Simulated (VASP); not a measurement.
# Mn (Pm-3m) in VASP: a series of runs

Mn is run at these levels: LDA; tasks: single point.

All numbers are computed with VASP 6.6.1; they aren't measurements. Logs are shortened: lines on timing, memory, paths and dates and some standing lists are left out, and cuts for length are marked.

## (1) The cell of the first run

It takes space group Pm-3m (No. 221, cubic). Conventional cell: a = 2.262 Å, b = 2.262 Å, c = 2.262 Å, α = 90.00°, β = 90.00°, γ = 90.00°. Mn (site symmetry m-3m) has 6 Mn at 2.26 Å within 3.0 Å.

This isn't the form of Mn at room conditions, which is a 58-atom cubic cell.

## (2) Single point, LDA, collinear spin, antiferromagnetic start

INCAR

```
  PREC = Accurate
  ENCUT = 520
  EDIFF = 1E-6
  ISMEAR = -1
  SIGMA = 0.05
  LREAL = False
  LASPH = True
  NELM = 150
  ALGO = Normal
  ISIF = 2
  LWAVE = False
  LCHARG = True
  ISPIN = 2
  MAGMOM = 1.408 -1.408
  LORBIT = 11
  LMAXMIX = 4
  LELF = True
  LVHAR = True
  NBANDS = 24
```

KPOINTS

```
Automatic mesh
0
Gamma
  20 20 20
```

POSCAR

```
Mn
1.0
    0.0000000000      2.2615917106      2.2615917106
    2.2615917106      0.0000000000      2.2615917106
    2.2615917106      2.2615917106      0.0000000000
Mn
2
Direct
    0.0000000000      0.0000000000      0.0000000000
    0.5000000000      0.5000000000      0.5000000000
```

Potentials or basis: VASP PAW LDA potentials, release 64 (Mn_pv).

Run with:

```console
$ cat potpaw_LDA.64/Mn_pv/POTCAR > POTCAR
$ mpirun -np 1 vasp_std > vasp.out
```

OUTCAR:

```text
PREC = Accurate
   ENCUT = 520
   EDIFF = 1E-6
   ISMEAR = -1
   LREAL = False
   LASPH = True
   NELM = 150
   ISIF = 2
   ISPIN = 2
   LORBIT = 11

 ion  position               nearest neighbor table
   1  0.000  0.000  0.000-   2 2.26   2 2.26   2 2.26   2 2.26   2 2.26   2 2.26
   2  0.500  0.500  0.500-   1 2.26   1 2.26   1 2.26   1 2.26   1 2.26   1 2.26

  LATTYP: Found a face centered cubic cell.
 ALAT       =     4.5231834212

  Lattice vectors:

 A1 = (   0.0000000000,   2.2615917106,   2.2615917106)
 A2 = (   2.2615917106,   0.0000000000,   2.2615917106)
 A3 = (   2.2615917106,   2.2615917106,   0.0000000000)

Analysis of symmetry for initial positions (statically):
=====================================================================
 Subroutine PRICEL returns following result:

  LATTYP: Found a simple cubic cell.
 ALAT       =     2.2615917106
[... 12 lines left out ...]
 Subroutine GETGRP returns: Found 48 space group operations
 (whereof 48 operations were pure point group operations)
 out of a pool of 48 trial point group operations.

The static configuration has the point symmetry O_h .

Analysis of symmetry for dynamics (positions and initial velocities):
=====================================================================
 Subroutine PRICEL returns following result:

  LATTYP: Found a simple cubic cell.
 ALAT       =     2.2615917106
[... 12 lines left out ...]
 Subroutine GETGRP returns: Found 48 space group operations
 (whereof 48 operations were pure point group operations)
 out of a pool of 48 trial point group operations.

The dynamic configuration has the point symmetry O_h .

Analysis of structural, dynamic, and magnetic symmetry:
=====================================================================
 Subroutine PRICEL returns following result:

  LATTYP: Found a simple cubic cell.
 ALAT       =     2.2615917106
[... 12 lines left out ...]
 Subroutine GETGRP returns: Found 48 space group operations
 (whereof 48 operations were pure point group operations)
 out of a pool of 48 trial point group operations.

The overall configuration has the point symmetry O_h .

 Subroutine INISYM returns: Found 48 space group operations
 (whereof 48 operations are pure point group operations),
 and found     2 'primitive' translations

----------------------------------------------------------------------------------------

                                     Primitive cell

[... 108 lines left out ...]
     AMIX_MAG =   1.60;   BMIX_MAG =  1.00
  volume/ion in A,a.u.               =      11.57        78.06
  Fermi-wavevector in a.u.,A,eV,Ry     =   1.702061  3.216429 39.416229  2.897011
  Thomas-Fermi vector in A             =   2.781899
   LORBIT       =     11    0 simple, 1 ext, 2 COOP (PROOUT), +10 PAW based schemes
   GGA     = CA    functional components
   LHFCALC =     F    Hartree Fock is set to
   AEXX    =    0.0000 exact exchange contribution
   IVDW    =     0    specifies the selected vdW correction
   LEPSILON=     F    determine dielectric tensor
   LRPA    =     F    only Hartree local field effects (RPA)
 spin polarized calculation
  energy-cutoff  :      520.00
  volume of cell :       23.14
 maximum number of plane-waves:       638
   NGX = 11   NGY = 11   NGZ = 11

 number of electron      25.9999992 magnetization      -0.0000000

 number of electron      25.9999992 magnetization       0.0000000

 Free energy of the ion-electron system (eV)
  ---------------------------------------------------
  ext. energy  EPLUGINS =         0.00000000
  ---------------------------------------------------
  free energy    TOTEN  =       -18.52623281 eV

  energy without entropy =      -18.50756916  energy(sigma->0) =      -18.51690098

 E-fermi :   9.8057     XC(G=0): -13.7871

 val. band max:        9.8015686826   @ k =   0.4000   0.1000   0.0500
 cond. band min:       9.8071060419   @ k =  -0.2500   0.2500   0.0500
 fundamental gap:      0.0055373593
 Fermi energy:         9.8056933689

 spin component 1

 k-point     1 :       0.0000    0.0000    0.0000
  band No.  band energies     occupation
      1     -38.6713      1.00000
      2     -38.6713      1.00000
      3     -38.6713      1.00000
      4     -37.1867      1.00000
      5     -37.1867      1.00000
      6     -37.1867      1.00000
[... 637 lines left out ...]
     23      26.1813      0.00000
     24      28.3338      0.00000

 [... further k-points ...]

 spin component 2

 k-point     1 :       0.0000    0.0000    0.0000
  band No.  band energies     occupation
      1     -38.6713      1.00000
      2     -38.6713      1.00000
      3     -38.6713      1.00000
      4     -37.1867      1.00000
      5     -37.1867      1.00000
      6     -37.1867      1.00000
[... 637 lines left out ...]
     23      26.1813      0.00000
     24      28.3338      0.00000

 [... further k-points ...]

------------------------ aborting loop because EDIFF is reached ----------------------------------------

  FORCE on cell =-STRESS in cart. coord.  units (eV):
  Direction    XX          YY          ZZ          XY          YZ          ZX
  --------------------------------------------------------------------------------------
  -------------------------------------------------------------------------------------
  Total       -0.2021603     -0.2021603     -0.2021603      0.0000000      0.0000000     -0.0000000
  in kB      -14.0001865    -14.0001865    -14.0001865      0.0000000      0.0000000     -0.0000000
  external PRESSURE =     -14.0001865 kB  Pullay stress =       0.0000000 kB

 VOLUME and BASIS-vectors are now :
 -----------------------------------------------------------------------------
  energy-cutoff  :      520.00
  volume of cell :       23.14
      direct lattice vectors                 reciprocal lattice vectors
     0.000000000  2.261591711  2.261591711    -0.221083230  0.221083230  0.221083230
     2.261591711  0.000000000  2.261591711     0.221083230 -0.221083230  0.221083230
     2.261591711  2.261591711  0.000000000     0.221083230  0.221083230 -0.221083230

 POSITION                                       TOTAL-FORCE (eV/Angst)
 -----------------------------------------------------------------------------------
      0.00000      0.00000      0.00000         0.000000     -0.000000      0.000000
      2.26159      2.26159      2.26159        -0.000000      0.000000     -0.000000
 -----------------------------------------------------------------------------------
    total drift:                                0.000000     -0.000000      0.000000

  FREE ENERGIE OF THE ION-ELECTRON SYSTEM (eV)
  ---------------------------------------------------
  free  energy   TOTEN  =       -18.5262328123 eV

  energy  without entropy=      -18.5075691556  energy(sigma->0) =      -18.51690098

 total charge

# of ion       s       p       d       tot
------------------------------------------
    1        0.441   6.331   5.297  12.069
    2        0.441   6.331   5.297  12.069
--------------------------------------------------
tot          0.883  12.662  10.594  24.139

 magnetization (x)

# of ion       s       p       d       tot
------------------------------------------
    1        0.016   0.008   1.322   1.347
    2       -0.016  -0.008  -1.322  -1.347
--------------------------------------------------
tot          0.000   0.000   0.000   0.000
```

Run time: 73 s. Hardware: 1 thread of Intel Xeon 6975P-C (Granite Rapids), shared host; peak memory 0.28 GiB.

What came out:

```
Free energy                                           : -18.5262 eV
Pressure                                              : -1.4 GPa
Band gap on the k mesh                                : zero (filled and empty bands overlap)
Net moment                                            : 0.00 μB per cell
Site moments                                          : Mn +1.35, -1.35 μB
Valence electrons inside the program's atomic spheres : Mn 12.07
```

Caveat: the antiferromagnetic order is the one typed at the start, and another may lie lower.

## (3) Single point, LDA (10.64 Å³/atom)

INCAR

```
ALGO     = Normal         # electronic algorithm
EDIFF    = 1E-6           # SCF threshold, eV
ENCUT    = 680            # plane-wave cutoff, eV
GGA_COMPAT= F            
ISIF     = 2              # what is computed and relaxed
ISMEAR   = -1             # smearing method
LASPH    = T              # aspherical terms in the spheres
LCHARG   = F              # write CHGCAR
LREAL    = F              # projectors in reciprocal space
LWAVE    = F              # write WAVECAR
NBANDS   = 14             # bands
NELM     = 120            # most SCF steps
PREC     = Accurate       # precision mode
SIGMA    = 0.1            # smearing width, eV
```

KPOINTS

```
k-points
0
Gamma
  16 16 16
```

POSCAR

```
Mn
1.0
    2.1996485207      0.0000000000      0.0000000000
    0.0000000000      2.1996485207      0.0000000000
    0.0000000000      0.0000000000      2.1996485207
Mn
1
Direct
    0.0000000000      0.0000000000      0.0000000000
```

Potentials or basis: VASP PAW LDA potentials, release 64 (Mn_sv).

Run with:

```console
$ cat potpaw_LDA.64/Mn_sv/POTCAR > POTCAR
$ mpirun -np 1 vasp_std > vasp.out
```

Run time: 11 s. Hardware: 1 thread of Intel Xeon 6975P-C (Granite Rapids), shared host; peak memory 0.14 GiB.

It converged, with:

```
Free energy            : -9.3074 eV
Pressure               : 10.6 GPa
Band gap on the k mesh : zero (an odd number of electrons rules out a gap without spin polarisation)
```

Levels at points of the mesh, in eV from the Fermi level:
```tsv
k point	band 5	band 6	band 7	band 8	band 9	band 10
(0.00, 0.00, 0.00)	-8.47	-4.25	-4.25	1.95	1.95	1.95
(0.50, 0.00, 0.00)	-3.91	-3.41	-1.07	-0.23	-0.23	2.14
(0.50, 0.50, 0.00)	-5.79	-2.52	0.24	0.24	3.45	6.70
(0.50, 0.50, 0.50)	-4.01	-4.01	-4.01	3.57	3.57	12.25
```

Caveat: the cell stands under pressure; the run has no spin polarisation.
